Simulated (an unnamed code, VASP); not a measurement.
# One calculation of ScGa3, two programs

The input INCAR:

```
SYSTEM = ScGa3
PREC     = Accurate       ! precision mode
ENCUT    = 520            ! plane-wave cutoff, eV
EDIFF    = 1E-7           ! SCF threshold, eV
ISMEAR   = -1             ! smearing method
SIGMA    = 0.05           ! smearing width, eV
LREAL    = .False.        ! projectors in reciprocal space
LASPH    = .True.         ! aspherical terms in the spheres
NELM     = 60             ! most SCF steps
ALGO     = Normal         ! electronic algorithm
ISIF     = 2              ! what is computed and relaxed
LWAVE    = .False.        ! write WAVECAR
LCHARG   = .True.         ! write CHGCAR
LELF     = .True.         ! ELF
LVHAR    = .True.       
NBANDS   = 33             ! bands
```

Contents of KPOINTS:

```
Automatic mesh
0
Gamma
  9 9 9
  0 0 0
```

The input POSCAR:

```
ScGa3
1.0
    4.0950000000     -0.0409500000     -0.0409500000
   -0.0409500000      4.0950000000     -0.0409500000
   -0.0409500000     -0.0409500000      4.0950000000
Sc Ga
1 3
Direct
    0.0000000000      0.0000000000      0.0000000000
    0.0000000000      0.5000000000      0.5000000000
    0.5000000000      0.0000000000      0.5000000000
    0.5000000000      0.5000000000      0.0000000000
```

Input for the unnamed code:

```yaml
crystal:
  lattice:
    - [4.095, -0.04095, -0.04095]
    - [-0.04095, 4.095, -0.04095]
    - [-0.04095, -0.04095, 4.095]
  atoms:
    - { symbol: Sc, position: [0.0, 0.0, 0.0] }
    - { symbol: Ga, position: [0.0, 0.5, 0.5] }
    - { symbol: Ga, position: [0.5, 0.0, 0.5] }
    - { symbol: Ga, position: [0.5, 0.5, 0.0] }
kpoints:
  mp_grid: { grid: [9, 9, 9] }
  band_path:
    path:
      - [0.0, 0.0, 0.0]
      - [0.5, 0.0, 0.0]
      - [0.5, -0.5, 0.5]
      - [0.4804921086, -0.5195078914, 0.4804921086]
      - [0.4804921086, 0.4804921086, 0.4804921086]
      - [0.0, 0.0, 0.0]
      - [0.5, -0.5, 0.0]
    npoints: 5
scf:
  occupations: { method: fermi_dirac, width: 0.05 }
hamiltonian:
  xc: lda
  pseudopotentials: { kind: all_electron, lapw: { basis_error: 0.001 } }
output:
  forces: true
  stress: true
  eigenvalues: true
```

Change from the starting cell: equal xy, yz and zx shear strains of -2 %.

Alike in both runs: task single point; functional LDA; k mesh 9 × 9 × 9; occupations fermi-dirac, width 0.05 eV; no spin polarisation.

|  | VASP | unnamed code |
| --- | --- | --- |
| version | VASP 6.6.1 | unnamed code |
| potentials or method | VASP PAW LDA potentials, release 64 (Sc_sv, Ga_d), cutoff 520 eV | all-electron LAPW, scalar-relativistic |

The unnamed code gave:

| Quantity | Value |
| --- | --- |
| pressure (GPa) | -5.4 |
| traceless stress, the component that is largest in VASP (GPa) | 0.73 |

What did VASP give for the same quantities?

Pressure (GPa): -5.2; traceless stress, the component that is largest in VASP (GPa): 0.73.

LDA's correlation is that of Perdew and Zunger in VASP and of Perdew and Wang (1992) in the unnamed code. The unnamed code ran all-electron here, and VASP with PAW potentials.

How long it took:

- unnamed code: 85 s of wall time on 1 thread of an Arm Neoverse V1, started by `dft run input.yaml --threads 1 --pin off --max-ram 4096MiB --backend cpu --events-out ev --progress --plain --runs-dir out`.

Each time is that of a single run on a host shared with other jobs, which can slow it. A time includes anything else that the run computed. The unnamed code was a development build. These times show the scale of the cost.
